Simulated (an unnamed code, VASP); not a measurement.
# Two plane-wave programs on LaHf3

File INCAR:

```
SYSTEM = LaHf3
ALGO     = Normal         ! electronic algorithm
EDIFF    = 1E-7           ! SCF threshold, eV
ENCUT    = 520            ! plane-wave cutoff, eV
GGA      = PE             ! functional
ISIF     = 2              ! what is computed and relaxed
ISMEAR   = 0              ! smearing method
LASPH    = .True.         ! aspherical terms in the spheres
LCHARG   = .False.        ! write CHGCAR
LREAL    = .False.        ! projectors in reciprocal space
LWAVE    = .False.        ! write WAVECAR
NBANDS   = 28             ! bands
NELM     = 100            ! most SCF steps
PREC     = Accurate       ! precision mode
SIGMA    = 0.1            ! smearing width, eV
```

KPOINTS

```
k-points
0
Gamma
  4 4 4
  0 0 0
```

Contents of POSCAR:

```
LaHf3
1.0
    4.5892849400      0.0000000000      0.0000000000
    0.0000000000      4.5892849400      0.0000000000
    0.0000000000      0.0000000000      4.5892849400
La Hf
1 3
Direct
    0.0000000000      0.0000000000      0.0000000000
    0.0000000000      0.5000000000      0.5000000000
    0.5000000000      0.5000000000      0.0000000000
    0.5000000000      0.0000000000      0.5000000000
```

Input for the unnamed code:

```yaml
crystal:
  lattice:
    - [4.58928494, 0.0, 0.0]
    - [0.0, 4.58928494, 0.0]
    - [0.0, 0.0, 4.58928494]
  atoms:
    - { symbol: La, position: [0.0, 0.0, 0.0] }
    - { symbol: Hf, position: [0.0, 0.5, 0.5] }
    - { symbol: Hf, position: [0.5, 0.5, 0.0] }
    - { symbol: Hf, position: [0.5, 0.0, 0.5] }
basis:
  ecutwfc: 420
kpoints:
  mp_grid: { grid: [4, 4, 4] }
hamiltonian:
  xc: pbe
scf:
  occupations: { method: gaussian, width: 0.1 }
  lower_state_search: "off"
output:
  forces: true
  stress: true
  eigenvalues: true
```

Change from the starting cell: species swapped into the La3Ga type (Pm-3m, No. 221).

Alike in both runs: task single point; functional PBE; k mesh 4 × 4 × 4; occupations gaussian, width 0.1 eV; no spin polarisation.

```csv
,VASP,unnamed code
version,VASP 6.6.1,unnamed code
potentials or method,"VASP PAW PBE potentials, release 64 (La, Hf_pv)","scalar-relativistic, plane waves, PAW"
plane-wave cutoff (eV),520,420
valence electrons in the cell,41,89
```

|  | VASP | unnamed code | unnamed code less VASP |
| --- | --- | --- | --- |
| gap on the k mesh at the Fermi level (eV) | none | none | - |
| pressure (GPa) | 2.5 | 2.8 | +0.28 |

A gap of «none» marks a metal or a gap that the smearing closes. With one functional, cell and mesh, what is left measures potentials, basis and numerics. VASP's potentials hold 41 valence electrons a cell and the unnamed code's 89, so a difference there can come from the potentials and not from the codes.

Neither program's run includes spin-orbit coupling.

Cost of the runs:

- unnamed code: 2.8 s of wall time on 1 thread of an Arm Neoverse V2, started by `dft run input.yaml --threads 1 --pin off --max-ram 2048MiB --backend cpu --events-out ev --progress --plain --runs-dir out`.

Each time is that of a single run on a shared host, so it is rough. A run may also have computed things that aren't shown. The unnamed code was a development build. These times show the scale of the cost.
